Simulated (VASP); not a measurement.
# AlCo (P4/mmm) in VASP: further runs

Runs on AlCo. Level: PBE. Tasks: single point.

Program: VASP 6.6.1. These are calculated values, not measurements. Logs are shortened: lines on timing, memory, paths and dates and some standing lists are left out, and cuts for length are marked.

## (1) The cell of the first run

Symmetry: P4/mmm, No. 123, tetragonal system. Conventional cell: a = 2.852 Å, b = 2.852 Å, c = 2.781 Å, α = 90.00°, β = 90.00°, γ = 90.00°. Within 3.2 Å of Al (site symmetry 4/mmm) lie 8 Co at 2.45 Å and 6 Al at 2.78 to 2.85 Å. Within 3.2 Å of Co (site symmetry 4/mmm) lie 8 Al at 2.45 Å and 6 Co at 2.78 to 2.85 Å.

## (2) Single point, PBE (strain -0.0250 x Voigt [1, 0, 0, 0, 0, 0])

File INCAR:

```
PREC     = Accurate       # precision mode
ENCUT    = 520            # plane-wave cutoff, eV
EDIFF    = 1E-6           # SCF threshold, eV
ISMEAR   = 0              # smearing method
SIGMA    = 0.15           # smearing width, eV
LREAL    = F              # projectors in reciprocal space
LASPH    = T              # aspherical terms in the spheres
NELM     = 100            # most SCF steps
ALGO     = Fast           # electronic algorithm
ISIF     = 2              # what is computed and relaxed
LWAVE    = F              # write WAVECAR
LCHARG   = F              # write CHGCAR
GGA      = PE             # functional
NBANDS   = 13             # bands
```

File KPOINTS:

```
Automatic mesh
0
Gamma
  22 22 22
```

File POSCAR:

```
AlCo
1.0
    2.7806048492      0.0000000000      0.0000000000
    0.0000000000      2.8519024094      0.0000000000
    0.0000000000      0.0000000000      2.8519024094
Al Co
1 1
Direct
    0.0000000000      0.0000000000      0.0000000000
    0.5000000000      0.5000000000      0.5000000000
```

Potentials or basis: VASP PAW PBE potentials, release 64 (Al, Co).

Started as:

```console
$ cat potpaw_PBE.64/Al/POTCAR potpaw_PBE.64/Co/POTCAR > POTCAR
$ mpirun -np 1 vasp_std > vasp.out
```

OUTCAR:

```text
PREC = Accurate
   ENCUT = 520
   EDIFF = 1E-6
   ISMEAR = 0
   LREAL = F
   LASPH = T
   NELM = 100
   ISIF = 2
   GGA = PE

 ion  position               nearest neighbor table
   1  0.000  0.000  0.000-   2 2.45   2 2.45   2 2.45   2 2.45   2 2.45   2 2.45   2 2.45   2 2.45

   2  0.500  0.500  0.500-   1 2.45   1 2.45   1 2.45   1 2.45   1 2.45   1 2.45   1 2.45   1 2.45

  LATTYP: Found a simple tetragonal cell.
 ALAT       =     2.8519024094
 C/A-ratio  =     0.9750000000

  Lattice vectors:

 A1 = (   0.0000000000,   2.8519024094,   0.0000000000)
 A2 = (   0.0000000000,   0.0000000000,   2.8519024094)
 A3 = (   2.7806048492,   0.0000000000,   0.0000000000)

Analysis of symmetry for initial positions (statically):
=====================================================================
 Subroutine PRICEL returns:
 Original cell was already a primitive cell.

 Routine SETGRP: Setting up the symmetry group for a
 simple tetragonal supercell.

 Subroutine GETGRP returns: Found 16 space group operations
 (whereof 16 operations were pure point group operations)
 out of a pool of 16 trial point group operations.

The static configuration has the point symmetry D_4h.

Analysis of symmetry for dynamics (positions and initial velocities):
=====================================================================
 Subroutine PRICEL returns:
 Original cell was already a primitive cell.

 Routine SETGRP: Setting up the symmetry group for a
 simple tetragonal supercell.

 Subroutine GETGRP returns: Found 16 space group operations
 (whereof 16 operations were pure point group operations)
 out of a pool of 16 trial point group operations.

The dynamic configuration has the point symmetry D_4h.

 Subroutine INISYM returns: Found 16 space group operations
 (whereof 16 operations are pure point group operations),
 and found     1 'primitive' translations

----------------------------------------------------------------------------------------

                                     Primitive cell

  volume of cell :      22.6156

  direct lattice vectors                    reciprocal lattice vectors
     2.780604849  0.000000000  0.000000000     0.359633984  0.000000000  0.000000000
     0.000000000  2.851902409  0.000000000     0.000000000  0.350643134  0.000000000
     0.000000000  0.000000000  2.851902409     0.000000000  0.000000000  0.350643134

  length of vectors
     2.780604849  2.851902409  2.851902409     0.359633984  0.350643134  0.350643134

  position of ions in fractional coordinates (direct lattice)
     0.000000000  0.000000000  0.000000000
     0.500000000  0.500000000  0.500000000

  ion indices of the primitive-cell ions
   primitive index   ion index
                 1           1
                 2           2

----------------------------------------------------------------------------------------

 KPOINTS: Automatic mesh

Automatic generation of k-mesh.
 Grid dimensions read from file:
 generate k-points for:   22   22   22

 Generating k-lattice:

  Cartesian coordinates                     Fractional coordinates (reciprocal lattice)
     0.016346999  0.000000000  0.000000000     0.045454545  0.000000000  0.000000000
     0.000000000  0.015938324  0.000000000     0.000000000  0.045454545  0.000000000
     0.000000000  0.000000000  0.015938324     0.000000000  0.000000000  0.045454545

  Length of vectors
     0.016346999  0.015938324  0.015938324

  Shift w.r.t. Gamma in fractional coordinates (k-lattice)
     0.000000000  0.000000000  0.000000000

 Subroutine IBZKPT returns following result:
 ===========================================

 Found    936 irreducible k-points:

 Following reciprocal coordinates:
            Coordinates               Weight
  0.000000  0.000000  0.000000      1.000000
  0.045455  0.000000  0.000000      2.000000
  0.090909  0.000000  0.000000      2.000000
  0.136364  0.000000  0.000000      2.000000
  0.181818  0.000000  0.000000      2.000000
  0.227273  0.000000  0.000000      2.000000
[... 16 lines left out ...]
  0.454545  0.045455  0.000000      8.000000
  0.500000  0.045455  0.000000      4.000000
 [... further k-points ...]
   k-points           NKPTS =    936   k-points in BZ     NKDIM =    936   number of bands    NBANDS=     13
   number of dos      NEDOS =    301   number of ions     NIONS =      2
   total plane-waves  NPLWV =  13824
   dimension x,y,z NGX =    24 NGY =   24 NGZ =   24
   dimension x,y,z NGXF=    48 NGYF=   48 NGZF=   48
   ions per type =               1   1
   NGX,Y,Z   is equivalent  to a cutoff of  14.35, 13.99, 13.99 a.u.
   NGXF,Y,Z  is equivalent  to a cutoff of  28.70, 27.98, 27.98 a.u.
 SYSTEM =  unknown system
   PREC   = accura    normal or accurate (medium, high low for compatibility)
   ISTART =      0    job   : 0-new  1-cont  2-samecut
   ICHARG =      2    charge: 1-file 2-atom 10-const
   ISPIN  =      1    spin polarized calculation?
   LNONCOLLINEAR =      F non collinear calculations
   LSORBIT =      F    spin-orbit coupling
   LASPH  =      T    aspherical Exc in radial PAW
   ENCUT  =  520.0 eV  38.22 Ry    6.18 a.u.   5.17  5.30  5.30*2*pi/ulx,y,z
   NELM   =    100;   NELMIN=  2; NELMDL= -5     # of ELM steps
   EDIFF  = 0.1E-05   stopping-criterion for ELM
   LREAL  =      F    real-space projection
   EDIFFG = 0.1E-04   stopping-criterion for IOM
   NSW    =      0    number of steps for IOM
   IBRION =     -1    ionic relax: 0-MD 1-quasi-New 2-CG
   NFREE  =      0    steps in history (QN), initial steepest desc. (CG)
   ISIF   =      2    stress and relaxation
   ISYM   =      2    0-nonsym 1-usesym 2-fastsym
   POTIM  = 0.5000    time-step for ionic-motion
   TEBEG  =    0.0;   TEEND  =   0.0 temperature during run
   PSTRESS=    0.0 pullay stress
   NELECT =      12.0000    total number of electrons
   NUPDOWN=      -1.0000    fix difference up-down
   EMIN   =  10.00;   EMAX   =-10.00  energy-range for DOS
   EFERMI =   0.00;   METHOD = LEGACY
   ISMEAR =     0;   SIGMA  =   0.15  broadening in eV -4-tet -1-fermi 0-gaus
   EFERMI_NEDOS =   21; number of points for ismear=-14 and -15
   IALGO  =     68    algorithm
   IMIX   =      4    mixing-type and parameters
     AMIX     =   0.40;   BMIX     =  1.00
     AMIX_MAG =   1.60;   BMIX_MAG =  1.00
  volume/ion in A,a.u.               =      11.31        76.31
  Fermi-wavevector in a.u.,A,eV,Ry     =   1.325355  2.504559 23.899547  1.756567
  Thomas-Fermi vector in A             =   2.454822
   LORBIT       =      0    0 simple, 1 ext, 2 COOP (PROOUT), +10 PAW based schemes
   GGA     = PE    functional components
   LHFCALC =     F    Hartree Fock is set to
   AEXX    =    0.0000 exact exchange contribution
   IVDW    =     0    specifies the selected vdW correction
   LEPSILON=     F    determine dielectric tensor
   LRPA    =     F    only Hartree local field effects (RPA)
 non-spin polarized calculation
 RMM-DIIS sequential band-by-band and
 Gauss-broadening in eV      SIGMA  =   0.15
  energy-cutoff  :      520.00
  volume of cell :       22.62
 maximum number of plane-waves:       626
 NGX is ok and might be reduce to    24
   NGX = 11   NGY = 11   NGZ = 11

 number of electron      11.9999999 magnetization

 Free energy of the ion-electron system (eV)
  ---------------------------------------------------
  ext. energy  EPLUGINS =         0.00000000
  ---------------------------------------------------
  free energy    TOTEN  =       -11.97898916 eV

  energy without entropy =      -11.96930043  energy(sigma->0) =      -11.97414480

 E-fermi :  10.8688     XC(G=0): -12.3789

 val. band max:       10.8686599703   @ k =   0.0000   0.5000   0.3182
 cond. band min:      10.8687896099   @ k =   0.3636   0.5000   0.2727
 fundamental gap:      0.0001296396
 Fermi energy:        10.8687839029

 k-point     1 :       0.0000    0.0000    0.0000
  band No.  band energies     occupation
      1      -0.3437      2.00000
      2       7.8008      2.00000
      3       7.8499      2.00000
      4       9.9546      2.00000
      5      10.0575      2.00000
      6      10.0575      2.00000
      7      16.6637      0.00000
      8      16.6637      0.00000
      9      17.6123      0.00000
     10      19.6299      0.00000
     11      19.7848      0.00000
     12      26.5299      0.00000
     13      32.4631      0.00000

 k-point     2 :       0.0455    0.0000    0.0000
  band No.  band energies     occupation
      1      -0.3025      2.00000
      2       7.8131      2.00000
      3       7.8499      2.00000
      4       9.9572      2.00000
      5      10.0326      2.00000
      6      10.0326      2.00000
      7      16.7224      0.00000
      8      16.7224      0.00000
      9      17.0896      0.00000
     10      19.6255      0.00000
     11      20.2533      0.00000
     12      26.6848      0.00000
     13      32.4153      0.00000

 k-point     3 :       0.0909    0.0000    0.0000
  band No.  band energies     occupation
      1      -0.1792      2.00000
      2       7.8454      2.00000
      3       7.8492      2.00000
      4       9.9616      2.00000
      5       9.9616      2.00000
      6       9.9651      2.00000
      7      16.0943      0.00000
      8      16.8953      0.00000
      9      16.8953      0.00000
     10      19.6124      0.00000
     11      21.0825      0.00000
     12      27.1554      0.00000
     13      31.3488      0.00000
[... 305 lines left out ...]
 k-point    23 :       0.4545    0.0455    0.0000
  band No.  band energies     occupation
      1       3.5303      2.00000
      2       4.9797      2.00000
      3       8.4584      2.00000
      4       9.0721      2.00000
      5       9.0890      2.00000
      6      10.0677      2.00000
      7      11.2669      0.00017
      8      19.1491      0.00000
      9      20.8221      0.00000
     10      21.0822      0.00000
     11      23.0142      0.00000
     12      23.1602      0.00000
     13      26.0673      0.00000

 k-point    24 :       0.5000    0.0455    0.0000
  band No.  band energies     occupation
      1       4.2441      2.00000
      2       4.2485      2.00000
      3       8.4742      2.00000
      4       9.0554      2.00000
      5       9.0724      2.00000
      6      10.0705      2.00000
      7      11.2397      0.00047
      8      19.1831      0.00000
      9      21.0475      0.00000
     10      21.4626      0.00000
     11      22.7027      0.00000
     12      22.7312      0.00000
     13      26.3976      0.00000

 [... further k-points ...]

------------------------ aborting loop because EDIFF is reached ----------------------------------------

  FORCE on cell =-STRESS in cart. coord.  units (eV):
  Direction    XX          YY          ZZ          XY          YZ          ZX
  --------------------------------------------------------------------------------------
  -------------------------------------------------------------------------------------
  Total        1.1158729      0.4100004      0.4100004      0.0000000      0.0000000      0.0000000
  in kB       79.0527013     29.0459955     29.0459955      0.0000000      0.0000000      0.0000000
  external PRESSURE =      45.7148974 kB  Pullay stress =       0.0000000 kB

 VOLUME and BASIS-vectors are now :
 -----------------------------------------------------------------------------
  energy-cutoff  :      520.00
  volume of cell :       22.62
      direct lattice vectors                 reciprocal lattice vectors
     2.780604849  0.000000000  0.000000000     0.359633984  0.000000000  0.000000000
     0.000000000  2.851902409  0.000000000     0.000000000  0.350643134  0.000000000
     0.000000000  0.000000000  2.851902409     0.000000000  0.000000000  0.350643134

 POSITION                                       TOTAL-FORCE (eV/Angst)
 -----------------------------------------------------------------------------------
      0.00000      0.00000      0.00000         0.000000      0.000000      0.000000
      1.39030      1.42595      1.42595         0.000000      0.000000      0.000000
 -----------------------------------------------------------------------------------
    total drift:                                0.000000     -0.000000     -0.000000

  FREE ENERGIE OF THE ION-ELECTRON SYSTEM (eV)
  ---------------------------------------------------
  free  energy   TOTEN  =       -11.9789891638 eV

  energy  without entropy=      -11.9693004274  energy(sigma->0) =      -11.97414480
```

It took 3.4 min on 1 thread of AMD EPYC 9R45 (Zen 5), shared host; peak memory 0.36 GiB.

What came out:

```
Free energy            : -11.9790 eV
Pressure               : 4.6 GPa
Band gap on the k mesh : zero (bands 6 and 7 overlap by 2.66 eV)
```

Caveat: the cell differs from its parent crystal (strain -0.0250 x Voigt [1, 0, 0, 0, 0, 0]); the stress differs along the axes, from 3 to 8 GPa; the run has no spin polarisation. Spin polarisation is off, so any magnetic state and its effect on volume and gap are missing.

## (3) Single point, PBE (strain +0.0250 x Voigt [1, 0, 0, 0, 0, 0])

File INCAR:

```
SYSTEM = AlCo
ALGO = Fast
EDIFF = 1E-6
ENCUT = 520
GGA = PE
ISIF = 2
ISMEAR = 0
LASPH = .TRUE.
LCHARG = .FALSE.
LREAL = .FALSE.
LWAVE = .FALSE.
NBANDS = 13
NELM = 60
PREC = Accurate
SIGMA = 0.15
```

File KPOINTS:

```
k-points
0
G
  22 22 22
  0 0 0
```

Edit POSCAR of step 2 so:

```diff
@@ -2,3 +2,3 @@
 1.0
-    2.7806048492      0.0000000000      0.0000000000
+    2.9231999696      0.0000000000      0.0000000000
     0.0000000000      2.8519024094      0.0000000000
```

Potentials or basis: VASP PAW PBE potentials, release 64 (Al, Co).

Started as:

```console
$ cat potpaw_PBE.64/Al/POTCAR potpaw_PBE.64/Co/POTCAR > POTCAR
$ mpirun -np 1 vasp_std > vasp.out
```

Run time: 3.1 min. Hardware: 1 thread of AMD EPYC 9R45 (Zen 5), shared host; peak memory 0.37 GiB.

Results (log left out):

| Property | Result |
| --- | --- |
| Free energy | -11.9813 eV |
| Pressure | -4.4 GPa |
| Band gap on the k mesh | zero (bands 6 and 7 overlap by 2.60 eV) |

Stress tensor (GPa, compression positive):
```
-6.39  0.00  0.00
 0.00 -3.35  0.00
 0.00  0.00 -3.35
```

Levels at points of the mesh, in eV from the Fermi level:
```
           k point  band 4  band 5  band 6  band 7  band 8  band 9
(0.00, 0.00, 0.00)   -0.80   -0.80   -0.72    5.29    6.16    6.16
(0.50, 0.00, 0.00)   -1.57   -1.57   -0.63    0.06    8.40   10.72
(0.00, 0.50, 0.00)   -1.73   -1.56   -0.69    0.27    8.38    9.98
(0.50, 0.50, 0.00)   -2.57   -1.38   -1.36   -0.23    2.31    3.25
(0.00, 0.50, 0.50)   -2.48   -1.50   -1.50   -0.15    2.53    3.47
(0.50, 0.50, 0.50)   -0.21   -0.12    2.37    2.45    2.45    3.90
```

Caveat: the cell differs from its parent crystal (strain +0.0250 x Voigt [1, 0, 0, 0, 0, 0]); the cell stands under tension; the run has no spin polarisation.

## (4) Single point, PBE (strain +0.0500 x Voigt [1, 0, 0, 0, 0, 0])

File INCAR:

```
SYSTEM = AlCo
  PREC = Accurate
  ENCUT = 520
  EDIFF = 1E-7
  ISMEAR = 0
  SIGMA = 0.15
  LREAL = .False.
  LASPH = .True.
  NELM = 60
  ALGO = Fast
  ISIF = 2
  LWAVE = .False.
  LCHARG = .True.
  GGA = PE
  LELF = .True.
  LVHAR = .True.
  NBANDS = 13
```

File KPOINTS:

```
regular mesh
0
Gamma
  22 22 22
  0 0 0
```

Edit POSCAR of step 3 so:

```diff
@@ -2,3 +2,3 @@
 1.0
-    2.9231999696      0.0000000000      0.0000000000
+    2.9944975299      0.0000000000      0.0000000000
     0.0000000000      2.8519024094      0.0000000000
```

Started as:

```console
$ cat potpaw_PBE.64/Al/POTCAR potpaw_PBE.64/Co/POTCAR > POTCAR
$ mpirun -np 1 vasp_std > vasp.out
```

Run time: 3.3 min. Hardware: 1 thread of AMD EPYC 9R45 (Zen 5), shared host; peak memory 0.38 GiB.

It converged, with:

```
Free energy            : -11.9502 eV
Pressure               : -7.7 GPa
Band gap on the k mesh : zero (bands 6 and 7 overlap by 2.58 eV)
```

Stress tensor (GPa, compression positive):
```
-10.96   0.00   0.00
  0.00  -6.00   0.00
  0.00   0.00  -6.00
```

Levels at points of the mesh, in eV from the Fermi level:
| k point | band 4 | band 5 | band 6 | band 7 | band 8 | band 9 |
| --- | --- | --- | --- | --- | --- | --- |
| (0.00, 0.00, 0.00) | -0.75 | -0.75 | -0.60 | 4.69 | 6.37 | 6.37 |
| (0.50, 0.00, 0.00) | -1.42 | -1.42 | -0.52 | -0.03 | 8.41 | 10.84 |
| (0.00, 0.50, 0.00) | -1.73 | -1.41 | -0.63 | 0.37 | 8.34 | 9.43 |
| (0.50, 0.50, 0.00) | -2.45 | -1.25 | -1.21 | -0.21 | 2.24 | 3.10 |
| (0.00, 0.50, 0.50) | -2.28 | -1.47 | -1.47 | -0.05 | 2.65 | 3.51 |
| (0.50, 0.50, 0.50) | -0.19 | -0.03 | 2.38 | 2.53 | 2.53 | 3.73 |

Caveat: the cell differs from its parent crystal (strain +0.0500 x Voigt [1, 0, 0, 0, 0, 0]); the cell stands under tension; the run has no spin polarisation. Spin polarisation is off, so any magnetic state and its effect on volume and gap are missing.

## (5) Single point, PBE (strain +0.0750 x Voigt [1, 0, 0, 0, 0, 0])

File INCAR:

```
ALGO = Fast
EDIFF = 1E-6
ENCUT = 520
GGA = PE
ISIF = 2
ISMEAR = 0
LASPH = True
LCHARG = False
LREAL = False
LWAVE = False
NBANDS = 13
NELM = 80
PREC = Accurate
SIGMA = 0.15
```

File KPOINTS:

```
k-points
0
Gamma
  22 22 22
```

Edit POSCAR of step 4 so:

```diff
@@ -2,3 +2,3 @@
 1.0
-    2.9944975299      0.0000000000      0.0000000000
+    3.0657950901      0.0000000000      0.0000000000
     0.0000000000      2.8519024094      0.0000000000
```

Started as:

```console
$ cat potpaw_PBE.64/Al/POTCAR potpaw_PBE.64/Co/POTCAR > POTCAR
$ mpirun -np 1 vasp_std > vasp.out
```

Wall time 3 min (1 thread of AMD EPYC 9R45 (Zen 5), shared host); peak memory 0.39 GiB.

It converged, with:

| Quantity | Value |
| --- | --- |
| Free energy | -11.9033 eV |
| Pressure | -10.7 GPa |
| Band gap on the k mesh | zero (bands 6 and 7 overlap by 2.61 eV) |

Stress tensor (GPa, compression positive):
```
-14.99   0.00   0.00
  0.00  -8.59   0.00
  0.00   0.00  -8.59
```

Levels at points of the mesh, in eV from the Fermi level:
```tsv
k point	band 2	band 3	band 4	band 5	band 6	band 7	band 8	band 9	band 10	band 11
(0.00, 0.00, 0.00)	-2.57	-2.46	-0.68	-0.68	-0.47	4.15	6.58	6.58	8.09	8.80
(0.50, 0.00, 0.00)	-6.28	-2.06	-1.28	-1.28	-0.41	-0.10	8.44	10.98	10.98	11.19
(0.00, 0.50, 0.00)	-6.05	-1.95	-1.72	-1.25	-0.56	0.47	8.27	8.92	9.99	11.19
(0.50, 0.50, 0.00)	-2.73	-2.68	-2.33	-1.12	-1.07	-0.18	2.19	2.96	12.65	15.47
(0.00, 0.50, 0.50)	-2.54	-2.08	-2.08	-1.42	-1.42	0.05	2.77	3.54	11.01	14.18
(0.50, 0.50, 0.50)	-3.47	-3.45	-0.17	0.07	2.40	2.61	2.61	3.59	4.79	4.79
```

Caveat: the cell differs from its parent crystal (strain +0.0750 x Voigt [1, 0, 0, 0, 0, 0]); the stress differs along the axes, from -15 to -9 GPa; the run has no spin polarisation. Spin polarisation is off, so any magnetic state and its effect on volume and gap are missing.

## (6) The runs side by side

```csv
cell,further INCAR settings,gap on the mesh (eV),pressure (GPa)
"a = 2.781, b = 2.852, c = 2.852 Å, 2 atoms",ALGO = Fast; EDIFF = 1e-06; NBANDS = 13,none,4.6
"a = 2.923, b = 2.852, c = 2.852 Å, 2 atoms",ALGO = Fast; EDIFF = 1e-06; NBANDS = 13,none,-4.4
"a = 2.994, b = 2.852, c = 2.852 Å, 2 atoms",ALGO = Fast; EDIFF = 1e-07; NBANDS = 13,none,-7.7
"a = 3.066, b = 2.852, c = 2.852 Å, 2 atoms",ALGO = Fast; EDIFF = 1e-06; NBANDS = 13,none,-10.7
```

Alike in all rows: task single point; level PBE; potentials or basis VASP PAW PBE potentials, release 64 (Al, Co); no spin polarisation; k mesh 22 × 22 × 22; cutoff (eV) 520; smearing gaussian 0.15 eV.

Caveats: the run has no spin polarisation; the cell stands under tension (at least some runs); the stress differs along the axes, from 3 to 8 GPa (at least some runs); the stress differs along the axes, from -15 to -9 GPa (at least some runs).

Absolute energies hang on the potentials; compare differences alone.
